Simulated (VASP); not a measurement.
## IrCl2: single point with PBE

IrCl2:

```
CELL_PARAMETERS angstrom
3.54952 0.02294 0.02161
-1.75489 3.13430 -0.00668
0.02200 -2.08941 5.67481
ATOMIC_POSITIONS crystal
Ir 0.00198 0.98622 0.99275
Cl 0.24977 0.51295 0.75374
Cl 0.75175 0.48973 0.23781
```

```yaml
Program: VASP 6.6.1
Task: single point
Functional: PBE
Potentials_or_basis: VASP PAW PBE potentials, release 64 (Ir, Cl)
Cutoff: 500 eV
k_mesh: 6 × 6 × 3, shifted
Occupations: gaussian, width 0.1231 eV
Spin: no spin polarisation
```

```yaml
Pressure: -1.5 GPa
Largest_force: 0.779 eV/Å
Band_gap_on_the_k_mesh: zero (an odd number of electrons rules out a gap without spin polarisation)
```

Forces in eV/Å, atoms in the order of the input:
```
Ir  -0.344  0.339  0.149
Cl   0.149 -0.125  0.575
Cl   0.194 -0.214 -0.724
```

Stress tensor (GPa, compression positive):
```
-0.57 -0.02  0.20
-0.02 -0.82 -0.41
 0.20 -0.41 -3.08
```

Levels at points of the mesh, in eV from the Fermi level:
```tsv
k point	band 7	band 8	band 9	band 10	band 11	band 12	band 13	band 14	band 15	band 16
(0.00, 0.08, 0.17)	-4.39	-4.33	-2.55	-2.34	-1.81	0.06	0.23	2.53	4.30	6.99
```

It took 110 s on 1 thread of Intel Xeon 8481C, with other jobs on the host, peak memory 0.21 GiB.

Caveat: the k points lie up to 0.37 Å⁻¹ apart, too coarse for converged energies and pressures of a metal; spin-orbit coupling is left out, which moves the levels of the heavy elements; an odd number of electrons without spin polarisation forces a metal; a magnetic or distorted state may lie lower.
